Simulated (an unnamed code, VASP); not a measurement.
## Li2O: VASP beside the unnamed code

The input INCAR:

```
SYSTEM = Li2O
  PREC = Accurate
  ENCUT = 750
  EDIFF = 1E-6
  ISMEAR = 0
  SIGMA = 0.05
  LREAL = .False.
  LASPH = .True.
  NELM = 120
  ALGO = Normal
  ISIF = 2
  LWAVE = .False.
  LCHARG = .False.
  GGA = CA
  NBANDS = 13
  GGA_COMPAT = .False.
```

The input KPOINTS:

```
regular mesh
0
Gamma
  10 10 10
  0 0 0
```

File POSCAR:

```
Li2O
1.0
    0.0000000000      2.3029128018      2.3029128018
    2.3029128018      0.0000000000      2.3029128018
    2.3029128018      2.3029128018      0.0000000000
Li O
2 1
Direct
    0.2760376771      0.2239623229      0.2239623229
    0.7760376771      0.7239623229      0.7239623229
   -0.0225890967      0.0225890967      0.0225890967
```

Input for the unnamed code:

```yaml
crystal:
  lattice:
    - [0.0, 2.3029128018, 2.3029128018]
    - [2.3029128018, 0.0, 2.3029128018]
    - [2.3029128018, 2.3029128018, 0.0]
  atoms:
    - { symbol: Li, position: [0.2760376771, 0.2239623229, 0.2239623229] }
    - { symbol: Li, position: [0.7760376771, 0.7239623229, 0.7239623229] }
    - { symbol: O, position: [-0.0225890967, 0.0225890967, 0.0225890967] }
basis:
  ecutwfc: 520.0
kpoints:
  mp_grid: { grid: [10, 10, 10] }
hamiltonian:
  xc: lda
  pseudopotentials: { kind: paw }
scf:
  occupations: { method: gaussian, width: 0.05 }
output:
  forces: true
  stress: true
  eigenvalues: true
```

Change from the starting cell: mode 4 frozen in at -0.117 Å, equal normal strain along x, y and z +0.0250.

Alike in both runs: task single point; functional LDA; k mesh 10 × 10 × 10; occupations gaussian, width 0.05 eV; no spin polarisation.

|  | VASP | unnamed code |
| --- | --- | --- |
| version | VASP 6.6.1 | unnamed code |
| potentials or method | VASP PAW LDA potentials, release 64 (Li_sv, O), cutoff 750 eV | scalar-relativistic, plane waves, PAW |
| valence electrons in the cell | 12 | 12 |

|  | VASP | unnamed code | unnamed code less VASP |
| --- | --- | --- | --- |
| gap on the k mesh at the Fermi level (eV) | 4.68 | 4.69 | +0.008 |
| least direct gap on the mesh (eV) | 5.18 | 5.18 | -0.005 |
| pressure (GPa) | -3.7 | -3.4 | +0.30 |
| traceless stress, the component that is largest in VASP (GPa) | -1.24 | -1.20 | +0.036 |
| rms of the force components (eV/Å) | 0.427 | 0.423 | -0.0041 |

LDA's correlation is that of Perdew and Zunger in VASP and of Perdew and Wang (1992) in the unnamed code. Atom by atom the forces differ by 0.004 eV/Å (rms over components).

Cost of the runs:

- unnamed code: 5.2 s of wall time on 1 thread of an Arm Neoverse N1, started by `dft run input.yaml --threads 1 --pin off --max-ram 2048MiB --backend cpu --events-out ev --progress --plain --runs-dir out`.

Each run was timed once on a host shared with other jobs, which can slow it. A run may also have computed things that aren't shown. The unnamed code was a development build.
